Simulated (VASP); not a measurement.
# TiB in VASP: notebook

The runs below take TiB through single point, with LDA.

Everything below comes from runs of VASP 6.6.1. Logs are shortened: lines on timing, memory, paths and dates and some standing lists are left out, and cuts for length are marked.

### Step 1. The cell of the first run

The typed cell holds 2 atoms: a = 2.971 Å, b = 2.971 Å, c = 2.971 Å, α = 60.00°, β = 60.00°, γ = 60.00°.

### Step 2. Single point, LDA

File INCAR:

```
SYSTEM = TiB
ALGO = Normal
EDIFF = 1E-6
ENCUT = 520
GGA = CA
ISIF = 2
ISMEAR = -1
LASPH = .TRUE.
LCHARG = .FALSE.
LREAL = .FALSE.
LWAVE = .FALSE.
NBANDS = 14
NELM = 80
PREC = Accurate
SIGMA = 0.05
```

File KPOINTS:

```
k-points
0
G
  9 9 9
  0 0 0
```

File POSCAR:

```
TiB
1.0
    0.0000000000      2.1010000000      2.1010000000
    2.1010000000      0.0000000000      2.1010000000
    2.1010000000      2.1010000000      0.0000000000
Ti B
1 1
Direct
    0.0534245597      0.3155873394      0.3154940505
    0.1965754403     -0.0655873394     -0.0654940505
```

Potentials or basis: VASP PAW LDA potentials, release 64 (Ti_sv, B).

On the command line:

```bash
> cat potpaw_LDA.64/Ti_sv/POTCAR potpaw_LDA.64/B/POTCAR > POTCAR
> mpirun -np 1 vasp_std > vasp.out
```

OUTCAR:

```text
SYSTEM = TiB
   EDIFF = 1E-6
   ENCUT = 520
   GGA = CA
   ISIF = 2
   ISMEAR = -1
   LASPH = .TRUE.
   LREAL = .FALSE.
   NELM = 80
   PREC = Accurate

 ion  position               nearest neighbor table
   1  0.053  0.316  0.315-   2 1.75   2 1.75   2 1.75
   2  0.197  0.934  0.935-   1 1.75   1 1.75   1 1.75

  LATTYP: Found a face centered cubic cell.
 ALAT       =     4.2020000000

  Lattice vectors:

 A1 = (   0.0000000000,   2.1010000000,   2.1010000000)
 A2 = (   2.1010000000,   0.0000000000,   2.1010000000)
 A3 = (   2.1010000000,   2.1010000000,   0.0000000000)

Analysis of symmetry for initial positions (statically):
=====================================================================
 Subroutine PRICEL returns:
 Original cell was already a primitive cell.

 Routine SETGRP: Setting up the symmetry group for a
 face centered cubic supercell.

 Subroutine GETGRP returns: Found  2 space group operations
 (whereof  2 operations were pure point group operations)
 out of a pool of 48 trial point group operations.

The static configuration has the point symmetry C_1h.

Analysis of symmetry for dynamics (positions and initial velocities):
=====================================================================
 Subroutine PRICEL returns:
 Original cell was already a primitive cell.

 Routine SETGRP: Setting up the symmetry group for a
 face centered cubic supercell.

 Subroutine GETGRP returns: Found  2 space group operations
 (whereof  2 operations were pure point group operations)
 out of a pool of 48 trial point group operations.

The dynamic configuration has the point symmetry C_1h.

 Subroutine INISYM returns: Found  2 space group operations
 (whereof  2 operations are pure point group operations),
 and found     1 'primitive' translations

----------------------------------------------------------------------------------------

                                     Primitive cell

  volume of cell :      18.5485

  direct lattice vectors                    reciprocal lattice vectors
     0.000000000  2.101000000  2.101000000    -0.237981913  0.237981913  0.237981913
     2.101000000  0.000000000  2.101000000     0.237981913 -0.237981913  0.237981913
     2.101000000  2.101000000  0.000000000     0.237981913  0.237981913 -0.237981913

  length of vectors
     2.971262695  2.971262695  2.971262695     0.412196765  0.412196765  0.412196765

  position of ions in fractional coordinates (direct lattice)
     0.053424560  0.315587339  0.315494050
     0.196575440  0.934412661  0.934505950

  ion indices of the primitive-cell ions
   primitive index   ion index
                 1           1
                 2           2

----------------------------------------------------------------------------------------

 KPOINTS: k-points

Automatic generation of k-mesh.
 Grid dimensions read from file:
 generate k-points for:    9    9    9

 Generating k-lattice:

  Cartesian coordinates                     Fractional coordinates (reciprocal lattice)
    -0.026442435  0.026442435  0.026442435     0.111111111  0.000000000  0.000000000
     0.026442435 -0.026442435  0.026442435     0.000000000  0.111111111  0.000000000
     0.026442435  0.026442435 -0.026442435     0.000000000  0.000000000  0.111111111

  Length of vectors
     0.045799641  0.045799641  0.045799641

  Shift w.r.t. Gamma in fractional coordinates (k-lattice)
     0.000000000  0.000000000  0.000000000

 Subroutine IBZKPT returns following result:
 ===========================================

 Found    205 irreducible k-points:

 Following reciprocal coordinates:
            Coordinates               Weight
  0.000000  0.000000  0.000000      1.000000
  0.111111  0.000000  0.000000      2.000000
  0.000000  0.111111  0.000000      2.000000
  0.000000  0.000000  0.111111      4.000000
  0.222222  0.000000  0.000000      2.000000
  0.000000  0.222222  0.000000      2.000000
[... 16 lines left out ...]
  0.333333  0.111111  0.000000      2.000000
  0.000000  0.333333  0.111111      4.000000
 [... further k-points ...]
   k-points           NKPTS =    205   k-points in BZ     NKDIM =    205   number of bands    NBANDS=     14
   number of dos      NEDOS =    301   number of ions     NIONS =      2
   total plane-waves  NPLWV =  13824
   dimension x,y,z NGX =    24 NGY =   24 NGZ =   24
   dimension x,y,z NGXF=    48 NGYF=   48 NGZF=   48
   ions per type =               1   1
   NGX,Y,Z   is equivalent  to a cutoff of  13.43, 13.43, 13.43 a.u.
   NGXF,Y,Z  is equivalent  to a cutoff of  26.86, 26.86, 26.86 a.u.
 SYSTEM =  TiB
   PREC   = accura    normal or accurate (medium, high low for compatibility)
   ISTART =      0    job   : 0-new  1-cont  2-samecut
   ICHARG =      2    charge: 1-file 2-atom 10-const
   ISPIN  =      1    spin polarized calculation?
   LNONCOLLINEAR =      F non collinear calculations
   LSORBIT =      F    spin-orbit coupling
   LASPH  =      T    aspherical Exc in radial PAW
   ENCUT  =  520.0 eV  38.22 Ry    6.18 a.u.   5.52  5.52  5.52*2*pi/ulx,y,z
   NELM   =     80;   NELMIN=  2; NELMDL= -5     # of ELM steps
   EDIFF  = 0.1E-05   stopping-criterion for ELM
   LREAL  =      F    real-space projection
   EDIFFG = 0.1E-04   stopping-criterion for IOM
   NSW    =      0    number of steps for IOM
   IBRION =     -1    ionic relax: 0-MD 1-quasi-New 2-CG
   NFREE  =      0    steps in history (QN), initial steepest desc. (CG)
   ISIF   =      2    stress and relaxation
   ISYM   =      2    0-nonsym 1-usesym 2-fastsym
   POTIM  = 0.5000    time-step for ionic-motion
   TEBEG  =    0.0;   TEEND  =   0.0 temperature during run
   PSTRESS=    0.0 pullay stress
   NELECT =      15.0000    total number of electrons
   NUPDOWN=      -1.0000    fix difference up-down
   EMIN   =  10.00;   EMAX   =-10.00  energy-range for DOS
   EFERMI =   0.00;   METHOD = LEGACY
   ISMEAR =    -1;   SIGMA  =   0.05  broadening in eV -4-tet -1-fermi 0-gaus
   EFERMI_NEDOS =   21; number of points for ismear=-14 and -15
   IALGO  =     38    algorithm
   IMIX   =      4    mixing-type and parameters
     AMIX     =   0.40;   BMIX     =  1.00
     AMIX_MAG =   1.60;   BMIX_MAG =  1.00
  volume/ion in A,a.u.               =       9.27        62.59
  Fermi-wavevector in a.u.,A,eV,Ry     =   1.525232  2.882270 31.651671  2.326332
  Thomas-Fermi vector in A             =   2.633430
   LORBIT       =      0    0 simple, 1 ext, 2 COOP (PROOUT), +10 PAW based schemes
   GGA     = CA    functional components
   LHFCALC =     F    Hartree Fock is set to
   AEXX    =    0.0000 exact exchange contribution
   IVDW    =     0    specifies the selected vdW correction
   LEPSILON=     F    determine dielectric tensor
   LRPA    =     F    only Hartree local field effects (RPA)
 non-spin polarized calculation
  energy-cutoff  :      520.00
  volume of cell :       18.55
 maximum number of plane-waves:       531
 NGX is ok and might be reduce to    24
   NGX = 11   NGY = 11   NGZ = 11

 number of electron      15.0000000 magnetization

 Free energy of the ion-electron system (eV)
  ---------------------------------------------------
  ext. energy  EPLUGINS =         0.00000000
  ---------------------------------------------------
  free energy    TOTEN  =       -12.24957063 eV

  energy without entropy =      -12.24024987  energy(sigma->0) =      -12.24491025

 E-fermi :   9.6882     XC(G=0): -13.0682

 val. band max:        9.6785401871   @ k =   0.1111   0.3333   0.2222
 cond. band min:       9.7169695499   @ k =   0.0000   0.0000   0.0000
 fundamental gap:      0.0384293628
 Fermi energy:         9.6882475587

 k-point     1 :       0.0000    0.0000    0.0000
  band No.  band energies     occupation
      1     -45.0895      2.00000
      2     -21.6647      2.00000
      3     -21.6638      2.00000
      4     -21.4160      2.00000
      5       0.2976      2.00000
      6       7.7431      2.00000
      7       7.7445      2.00000
      8       9.7170      0.72043
      9      11.8510      0.00000
     10      11.8525      0.00000
     11      16.0516      0.00000
     12      21.4353      0.00000
     13      21.4358      0.00000
     14      24.5756      0.00000

 k-point     2 :       0.1111    0.0000    0.0000
  band No.  band energies     occupation
      1     -45.0761      2.00000
      2     -21.6738      2.00000
      3     -21.6729      2.00000
      4     -21.4978      2.00000
      5       0.5988      2.00000
      6       7.6301      2.00000
      7       7.6315      2.00000
      8       9.1950      1.99990
      9      11.9711      0.00000
     10      11.9724      0.00000
     11      16.4182      0.00000
     12      21.7991      0.00000
     13      21.7996      0.00000
     14      23.6568      0.00000

 k-point     3 :       0.0000    0.1111    0.0000
  band No.  band energies     occupation
      1     -45.0760      2.00000
      2     -21.7516      2.00000
      3     -21.6800      2.00000
      4     -21.4316      2.00000
      5       0.6550      2.00000
      6       7.5887      2.00000
      7       8.0183      2.00000
      8       9.8021      0.18621
      9      11.6271      0.00000
     10      11.6521      0.00000
     11      16.0718      0.00000
     12      20.8736      0.00000
     13      21.5317      0.00000
     14      24.7402      0.00000

 k-point     4 :       0.0000    0.0000    0.1111
  band No.  band energies     occupation
      1     -45.0760      2.00000
      2     -21.7509      2.00000
      3     -21.6807      2.00000
      4     -21.4316      2.00000
      5       0.6550      2.00000
      6       7.5875      2.00000
      7       8.0192      2.00000
      8       9.8024      0.18521
      9      11.6261      0.00000
     10      11.6530      0.00000
     11      16.0713      0.00000
     12      20.8741      0.00000
     13      21.5323      0.00000
     14      24.7396      0.00000

 k-point     5 :       0.2222    0.0000    0.0000
  band No.  band energies     occupation
      1     -45.0422      2.00000
      2     -21.7013      2.00000
      3     -21.6968      2.00000
      4     -21.6958      2.00000
      5       1.4182      2.00000
      6       7.3177      2.00000
      7       7.3187      2.00000
      8       8.0928      2.00000
      9      12.4007      0.00000
     10      12.4017      0.00000
     11      16.9071      0.00000
[... 276 lines left out ...]
 k-point    22 :       0.1111   -0.1111   -0.1111
  band No.  band energies     occupation
      1     -45.0445      2.00000
      2     -21.7684      2.00000
      3     -21.7298      2.00000
      4     -21.5963      2.00000
      5       1.3944      2.00000
      6       7.2865      2.00000
      7       7.7312      2.00000
      8       8.4345      2.00000
      9      11.8278      0.00000
     10      12.5882      0.00000
     11      16.8532      0.00000
     12      21.2816      0.00000
     13      22.2000      0.00000
     14      23.5807      0.00000

 k-point    23 :       0.3333    0.1111    0.0000
  band No.  band energies     occupation
      1     -45.0073      2.00000
      2     -21.8812      2.00000
      3     -21.7567      2.00000
      4     -21.7232      2.00000
      5       2.4022      2.00000
      6       6.9304      2.00000
      7       7.2398      2.00000
      8       7.3767      2.00000
      9      12.5955      0.00000
     10      13.2582      0.00000
     11      17.0682      0.00000
     12      21.7347      0.00000
     13      22.5225      0.00000
     14      23.3602      0.00000

 k-point    24 :       0.0000    0.3333    0.1111
  band No.  band energies     occupation
      1     -45.0069      2.00000
      2     -22.1305      2.00000
      3     -21.7820      2.00000
      4     -21.5286      2.00000
      5       2.7077      2.00000
      6       6.7408      2.00000
      7       8.7135      2.00000
      8       9.6422      1.43072
      9      11.0990      0.00000
     10      12.4831      0.00000
     11      15.6356      0.00000
     12      18.2389      0.00000
     13      20.7825      0.00000
     14      25.4208      0.00000

 [... further k-points ...]
[... 5 lines left out ...]
  --------------------------------------------------------------------------------------
  -------------------------------------------------------------------------------------
  Total       11.2769680     11.2769680     11.2947324      6.1289228     -6.1378417      6.1378416
  in kB      974.0803393    974.0803393    975.6147861    529.4032247   -530.1736159    530.1736070
  external PRESSURE =     974.5918216 kB  Pullay stress =       0.0000000 kB

 VOLUME and BASIS-vectors are now :
 -----------------------------------------------------------------------------
  energy-cutoff  :      520.00
  volume of cell :       18.55
      direct lattice vectors                 reciprocal lattice vectors
     0.000000000  2.101000000  2.101000000    -0.237981913  0.237981913  0.237981913
     2.101000000  0.000000000  2.101000000     0.237981913 -0.237981913  0.237981913
     2.101000000  2.101000000  0.000000000     0.237981913  0.237981913 -0.237981913

 POSITION                                       TOTAL-FORCE (eV/Angst)
 -----------------------------------------------------------------------------------
      1.32590      0.77510      0.77529         3.168289     -3.168289     -3.181615
      3.92660      2.37640      2.37621        -3.168289      3.168289      3.181615
 -----------------------------------------------------------------------------------
    total drift:                                0.000018     -0.000019     -0.000018

  FREE ENERGIE OF THE ION-ELECTRON SYSTEM (eV)
  ---------------------------------------------------
  free  energy   TOTEN  =       -12.2495706312 eV

  energy  without entropy=      -12.2402498681  energy(sigma->0) =      -12.24491025
```

Run time: 21 s. Hardware: 1 thread of Intel Xeon Platinum 8488C (Sapphire Rapids), shared host; peak memory 0.17 GiB.

Results:

| Item | Value |
| --- | --- |
| Free energy | -12.2496 eV |
| Pressure | 97.5 GPa |
| Largest force | 5.495 eV/Å |

Forces on the atoms (eV/Å):
```
Ti   3.168 -3.168 -3.182
B   -3.168  3.168  3.182
```

Stress tensor (GPa, compression positive):
```
 97.41  52.94  53.02
 52.94  97.41 -53.02
 53.02 -53.02  97.56
```

Levels at points of the mesh, in eV from the Fermi level:
| k point | band 5 | band 6 | band 7 | band 8 | band 9 | band 10 | band 11 | band 12 |
| --- | --- | --- | --- | --- | --- | --- | --- | --- |
| (0.00, 0.00, 0.00) | -9.39 | -1.95 | -1.94 | 0.03 | 2.16 | 2.16 | 6.36 | 11.75 |

Caveat: forces of over 1 eV/Å act on the atoms, so gaps and moduli don't describe the material at rest.

### Step 3. Single point, LDA

File INCAR:

```
  ALGO = Normal
  EDIFF = 1E-7
  ENCUT = 520
  ISIF = 2
  ISMEAR = -1
  LASPH = True
  LCHARG = False
  LREAL = False
  LWAVE = False
  NBANDS = 14
  NELM = 80
  PREC = Accurate
  SIGMA = 0.05
```

File KPOINTS:

```
k-points
0
Gamma
  9 9 9
```

File POSCAR:

```
TiB
1.0
    0.0000000000      2.1010000000      2.1010000000
    2.1010000000      0.0000000000      2.1010000000
    2.1010000000      2.1010000000      0.0000000000
Ti B
1 1
Direct
   -0.1296551642      0.3093124703      0.4101711090
    0.3796551642     -0.0593124703     -0.1601711090
```

Potentials or basis: VASP PAW LDA potentials, release 64 (Ti_sv, B).

On the command line:

```bash
> cat potpaw_LDA.64/Ti_sv/POTCAR potpaw_LDA.64/B/POTCAR > POTCAR
> mpirun -np 1 vasp_std > vasp.out
```

Run time: 23 s. Hardware: 1 thread of Intel Xeon Platinum 8488C (Sapphire Rapids), shared host; peak memory 0.17 GiB.

Results (log left out):

| Quantity | Value |
| --- | --- |
| Free energy | -15.2799 eV |
| Pressure | 59.5 GPa |
| Largest force | 5.704 eV/Å |

Forces on the atoms (eV/Å):
```
Ti   1.651 -1.651  5.204
B   -1.651  1.651 -5.204
```

Stress tensor (GPa, compression positive):
```
 48.70   3.90 -10.66
  3.90  48.70  10.66
-10.66  10.66  81.14
```

Levels at points of the mesh, in eV from the Fermi level:
| k point | band 4 | band 5 | band 6 | band 7 | band 8 | band 9 | band 10 | band 11 | band 12 | band 13 |
| --- | --- | --- | --- | --- | --- | --- | --- | --- | --- | --- |
| (0.00, 0.00, 0.00) | -30.77 | -9.39 | 0.47 | 0.52 | 1.08 | 1.73 | 2.67 | 6.85 | 6.91 | 7.77 |

Caveat: forces of over 1 eV/Å act on the atoms, so gaps and moduli don't describe the material at rest.

### Step 4. Single point, LDA

File INCAR:

```
SYSTEM = TiB
PREC = Accurate
ENCUT = 520
EDIFF = 1E-6
ISMEAR = -1
SIGMA = 0.05
LREAL = .FALSE.
LASPH = .TRUE.
NELM = 100
ALGO = Normal
ISIF = 2
LWAVE = .FALSE.
LCHARG = .FALSE.
GGA = CA
NBANDS = 14
```

File KPOINTS:

```
Automatic mesh
0
G
  9 9 9
  0 0 0
```

File POSCAR:

```
TiB
1.0
    0.0000000000      2.1010000000      2.1010000000
    2.1010000000      0.0000000000      2.1010000000
    2.1010000000      2.1010000000      0.0000000000
Ti B
1 1
Direct
   -0.0383293670      0.1149928605      0.4616682532
    0.2883293670      0.1350071395     -0.2116682532
```

On the command line:

```bash
> cat potpaw_LDA.64/Ti_sv/POTCAR potpaw_LDA.64/B/POTCAR > POTCAR
> mpirun -np 1 vasp_std > vasp.out
```

It took 10 s on 1 thread of Intel Xeon Platinum 8488C (Sapphire Rapids), shared host; peak memory 0.14 GiB.

It converged, with:

* Free energy: -11.1946 eV
* Pressure: 109.8 GPa
* Largest force: 0.008 eV/Å

Forces in eV/Å, atoms in the order of the input:
```
Ti  -0.005  0.005 -0.005
B    0.005 -0.005  0.005
```

Stress tensor (GPa, compression positive):
```
109.80  54.73 -54.73
 54.73 109.80  54.73
-54.73  54.73 109.80
```

Levels at points of the mesh, in eV from the Fermi level:
| k point | band 4 | band 5 | band 6 | band 7 | band 8 | band 9 | band 10 | band 11 | band 12 | band 13 |
| --- | --- | --- | --- | --- | --- | --- | --- | --- | --- | --- |
| (0.00, 0.00, 0.00) | -31.38 | -9.56 | -3.01 | -3.01 | 0.04 | 2.24 | 2.24 | 4.72 | 13.65 | 14.98 |
